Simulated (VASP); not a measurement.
Set up this calculation in VASP 6.6.1, as the native input.

| Property | Result |
| --- | --- |
| Task | single point |
| Functional | PBE |
| Potentials or basis | VASP PAW PBE potentials, release 64 (Cd, Li_sv) |
| Cutoff | 520 eV |
| k mesh | 3 × 3 × 1 |
| Occupations | gaussian, width 0.05 eV |
| Spin | no spin polarisation |
| Dipole correction | no |
| Further INCAR settings | ALGO = Normal; EDIFF = 1e-06; NBANDS = 86 |

The structure of LiCd12 lies in POSCAR:

```
LiCd12
1.0
    5.9600000000      0.0000000000      0.0000000000
    2.9800000000      5.1615110000      0.0000000000
    0.0000000000      0.0000000000     18.6202800000
Cd Li
12 1
Direct
    0.0000000000      0.0000000000      0.0537048852
    0.5000000000      0.0000000000      0.0537048852
    0.0000000484      0.4999999031      0.0537048852
    0.5000000484      0.4999999031      0.0537048852
   -0.1653416349      0.3296893100      0.2149667459
    0.3303948848      0.3292518412      0.2252713708
   -0.1659173974      0.8296136538      0.2184076716
    0.3296613903      0.8348295683      0.2231542168
    0.0093779309     -0.0222582108      0.4151482147
    0.5025653385     -0.0076367172      0.3820609572
   -0.0008713802      0.4827954450      0.4199211290
    0.5059883805      0.4985359907      0.3588835936
    0.5112176344      0.3343224494      0.4903935387
```

One way to write it, as run:

INCAR

```
PREC = Accurate ; ENCUT = 520
EDIFF = 1E-6 ; ISMEAR = 0
SIGMA = 0.05 ; LREAL = F
LASPH = T ; NELM = 80
ALGO = Normal ; ISIF = 2
LWAVE = F ; LCHARG = T
GGA = PE ; LELF = T
LVHAR = T ; NBANDS = 86
```

KPOINTS

```
regular mesh
0
Gamma
  3 3 1
```

Potentials or basis: VASP PAW PBE potentials, release 64 (Cd, Li_sv).

The run is started by

```console
$ cat potpaw_PBE.64/Cd/POTCAR potpaw_PBE.64/Li_sv/POTCAR > POTCAR
$ mpirun -np 1 vasp_std > vasp.out
```

It gave:

| Property | Result |
| --- | --- |
| Largest force | 0.058 eV/Å |
| Band gap on the k mesh | zero (an odd number of electrons rules out a gap without spin polarisation) |

Caveat: the k points lie up to 0.41 Å⁻¹ apart, too coarse for converged energies and pressures of a metal; there is no dipole correction, which matters where the two faces differ.

Wall time 13 min on 1 thread of Intel Xeon 8481C (shared host), peak memory 0.72 GiB.
